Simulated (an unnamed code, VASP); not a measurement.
EuSb: VASP beside the unnamed code

The input INCAR:

```
PREC     = Accurate       # precision mode
ENCUT    = 520            # plane-wave cutoff, eV
EDIFF    = 1E-8           # SCF threshold, eV
ISMEAR   = -1             # smearing method
SIGMA    = 0.03           # smearing width, eV
LREAL    = False          # projectors in reciprocal space
LASPH    = True           # aspherical terms in the spheres
NELM     = 150            # most SCF steps
ALGO     = Normal         # electronic algorithm
ISIF     = 2              # what is computed and relaxed
LWAVE    = False          # write WAVECAR
LCHARG   = False          # write CHGCAR
ISPIN    = 2              # spin polarisation
MAGMOM   = 7 0            # initial moments
LORBIT   = 11             # projections on sites
LMAXMIX  = 6              # l up to which the mixer works
GGA      = PE             # functional
LEFG     = True         
NBANDS   = 22             # bands
```

File KPOINTS:

```
regular mesh
0
Gamma
  9 9 9
```

File POSCAR:

```
EuSb
1.0
    0.0000000000      3.6310537373      3.6310537373
    3.6310537373      0.0000000000      3.6310537373
    3.6310537373      3.6310537373      0.0000000000
Eu Sb
1 1
Direct
    0.0000000000      0.0000000000      0.0000000000
    0.2500000000      0.2500000000      0.2500000000
```

Input for the unnamed code:

```yaml
crystal:
  lattice:
    - [0.0, 3.6310537373, 3.6310537373]
    - [3.6310537373, 0.0, 3.6310537373]
    - [3.6310537373, 3.6310537373, 0.0]
  atoms:
    - { symbol: Eu, position: [0.0, 0.0, 0.0], spin: 7.0 }
    - { symbol: Sb, position: [0.25, 0.25, 0.25] }
magnetization:
  spin_polarized: true
kpoints:
  mp_grid: { grid: [9, 9, 9] }
  band_path:
    path:
      - [0.0, 0.0, 0.0]
      - [-0.5, -0.5, 0.0]
      - [-0.375, -0.375, 0.25]
      - [-0.375, 0.0, 0.375]
      - [0.0, 0.0, 0.0]
      - [0.0, 0.0, 0.5]
      - [-0.5, -0.25, 0.25]
      - [-0.5, -0.5, 0.0]
    npoints: 8
scf:
  occupations: { method: fermi_dirac, width: 0.03 }
hamiltonian:
  xc: pbe
  pseudopotentials: { kind: paw }
output:
  forces: true
  stress: true
  eigenvalues: true
  efg: { contact_densities: true }
  populations: true
  bader: true
  dos: { projected: true, de: 0.2, e_range: [-14, 8] }
```

Alike in both runs: task electric field gradients; functional PBE; k mesh 9 × 9 × 9; occupations fermi-dirac, width 0.03 eV; collinear spin.

|  | VASP | unnamed code |
| --- | --- | --- |
| version | VASP 6.6.1 | unnamed code |
| potentials or method | VASP PAW PBE potentials, release 64 (Eu, Sb) | PAW with the unnamed code's default frozen-core files, scalar-relativistic |
| plane-wave cutoff (eV) | 520 | 420 |
| valence electrons in the cell | 22 | 32 |

|  | VASP | unnamed code | unnamed code less VASP |
| --- | --- | --- | --- |
| pressure (GPa) | -0.1 | 0.0 | +0.08 |
| net moment per atom (μB) | 3.00 | 3.00 | 0.000 |
| size of the moment on the site where the two differ most (μB) | 6.39 | 6.57 | +0.178 |

Site moments also hang on the region over which each program counts them. The functional is the same, so the differences come from potentials, cutoffs and numerics. VASP's potentials hold 22 valence electrons a cell and the unnamed code's 32, so a difference there can come from the potentials and not from the codes.

Neither program's run includes spin-orbit coupling.
